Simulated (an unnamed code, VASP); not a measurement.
# Cr in VASP and in the unnamed code

```xyz
1
Lattice="-1.4239 1.4239 1.4239 1.4239 -1.4239 1.4239 1.4239 1.4239 -1.4239" Properties=species:S:1:pos:R:3 pbc="T T T"
Cr    0.0000    0.0000    0.0000
```

Alike in both runs: functional PBE; k mesh 20 × 20 × 20; occupations gaussian, width 0.1 eV; no spin polarisation.

The unnamed code relaxed the structure, and its values are those at the end. VASP's run is a single point on that final structure, the one shown.

|  | VASP | unnamed code |
| --- | --- | --- |
| version | VASP 6.6.1 | unnamed code |
| potentials or method | VASP PAW PBE potentials, release 64 (Cr_sv) | scalar-relativistic, plane waves, PAW |
| plane-wave cutoff (eV) | 700 | 420 |
| valence electrons in the cell | 14 | 14 |

```csv
,VASP,unnamed code,unnamed code less VASP
gap on the k mesh at the Fermi level (eV),none,none,-
pressure (GPa),-1.1,0.0,+1.15
```

A gap of «none» marks a metal or a gap that the smearing closes.

Time and hardware:

- unnamed code: 1.7 s of wall time on 4 threads of an Intel Xeon 6975P-C (Granite Rapids), started by `dft run input.yaml --threads 4 --pin off --max-ram 12288MiB --backend cpu --events-out ev --progress --plain --runs-dir out`.

Each time is that of a single run on a shared host, so it is rough. The unnamed code's time covers its whole relaxation, of 4 steps. The unnamed code was a development build. These times show the scale of the cost.
